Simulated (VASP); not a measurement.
The system is CaO.

```xyz
2
Lattice="0.0000 2.7616 2.2579 2.7616 0.0000 2.2579 2.7616 2.7616 0.0000" Properties=species:S:1:pos:R:3 pbc="T T T"
Ca    0.0000    0.0000    0.0000
O     1.3808    1.3808    1.1289
```

This cell differs from its parent crystal: epitaxial xy strain +5.9%.

Base run:

```yaml
Program: VASP 6.6.1
Functional: PBE
Potentials_or_basis: VASP PAW PBE potentials, release 64 (Ca_sv, O)
Cutoff: 520 eV
k_mesh: 8 × 8 × 8
Occupations: fermi-dirac, width 0.02 eV
Spin: no spin polarisation
```

Its results: band gap on the k mesh 3.28 eV (least direct gap 3.89 eV); pressure 2.3 GPa.

The run is repeated on the same cell with these changes: functional from PBE to r2SCAN; occupations from fermi-dirac, width 0.02 eV to gaussian, width 0.01 eV. What comes out?

Band gap on the k mesh 3.72 eV (least direct gap 4.34 eV); pressure 1.3 GPa.

Caveats: the structure was generated, so it needn't be the stable form of CaO; the PAW data sets were made with another functional, which shifts forces and pressure a little (at least some runs).

A k mesh can miss the band edges.

Wall time of the runs with 2 atoms in the input: PBE single point, 24 s; r2SCAN single point, 82 s. They ran on one MPI rank of Intel Xeon Platinum 8488C (Sapphire Rapids). Launch command: `mpirun -np 1 vasp_std > vasp.out`. This isn't a like-for-like benchmark. The hosts were shared, so the times are rough.
